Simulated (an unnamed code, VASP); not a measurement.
# GaN: VASP beside the unnamed code

The input INCAR:

```
ALGO = Normal
EDIFF = 1E-6
EDIFFG = -0.005
ENCUT = 600
IBRION = 2
ISIF = 3
ISMEAR = 0
LASPH = True
LCHARG = False
LREAL = False
LWAVE = False
NELM = 100
NSW = 100
PREC = Accurate
SIGMA = 0.02
```

KPOINTS

```
k-points
0
Gamma
  12 12 6
```

Contents of POSCAR:

```
GaN
1.0
    3.1799996605      0.0000000000      0.0000000000
   -1.5899998303      2.7539604900      0.0000000000
    0.0000000000      0.0000000000      5.1660000000
Ga N
2 2
Direct
    0.3333333333      0.6666666667      0.0000000000
    0.6666666667      0.3333333333      0.5000000000
    0.3333333333      0.6666666667      0.3750000000
    0.6666666667      0.3333333333      0.8750000000
```

Input for the unnamed code:

```yaml
crystal:
  lattice:
    - [3.1799996605, 0.0, 0.0]
    - [-1.5899998303, 2.75396049, 0.0]
    - [0.0, 0.0, 5.166]
  atoms:
    - { symbol: Ga, position: [0.3333333333, 0.6666666667, 0.0] }
    - { symbol: Ga, position: [0.6666666667, 0.3333333333, 0.5] }
    - { symbol: "N", position: [0.3333333333, 0.6666666667, 0.375] }
    - { symbol: "N", position: [0.6666666667, 0.3333333333, 0.875] }
basis:
  ecutwfc: 420
kpoints:
  mp_grid: { grid: [12, 12, 6] }
hamiltonian:
  xc: lda
scf:
  occupations: { method: gaussian, width: 0.02 }
output:
  forces: true
  stress: true
  eigenvalues: true
  write_density: true
  write_potential: true
  elf: true
  volumetric_format: npy
relax:
  adjacent_minimum: "off"
  f_tol: 0.005
  max_steps: 80
  cell: { stress_tol: 0.05 }
```

Alike in both runs: task relaxation of cell and atoms; functional LDA; k mesh 12 × 12 × 6; occupations gaussian, width 0.02 eV; no spin polarisation.

```csv
,VASP,unnamed code
version,VASP 6.6.1,unnamed code
potentials or method,"VASP PAW LDA potentials, release 64 (Ga_d, N)","scalar-relativistic, plane waves, PAW"
plane-wave cutoff (eV),600,420
valence electrons in the cell,36,36
```

|  | VASP | unnamed code | unnamed code less VASP |
| --- | --- | --- | --- |
| gap on the k mesh at the Fermi level, each at its own relaxed structure (eV) | 2.11 | 2.13 | +0.016 |
| relaxed volume (Å³/atom) | 11.10 | 11.05 | -0.052 |
| relaxed length of the cell vector where the two differ most in proportion (Å) | 5.147 | 5.138 | -0.0089 |

LDA's correlation is that of Perdew and Zunger in VASP and of Perdew and Wang (1992) in the unnamed code.

How long it took:

- unnamed code: 64 s of wall time on 1 thread of an Arm Neoverse V1, started by `dft run input.yaml --threads 1 --pin off --max-ram 3072MiB --backend cpu --events-out ev --progress --plain --runs-dir out`.

Each run was timed once on a host shared with other jobs, which can slow it. The unnamed code's time covers its whole relaxation, of 8 steps. The unnamed code was a development build. These times show the scale of the cost.
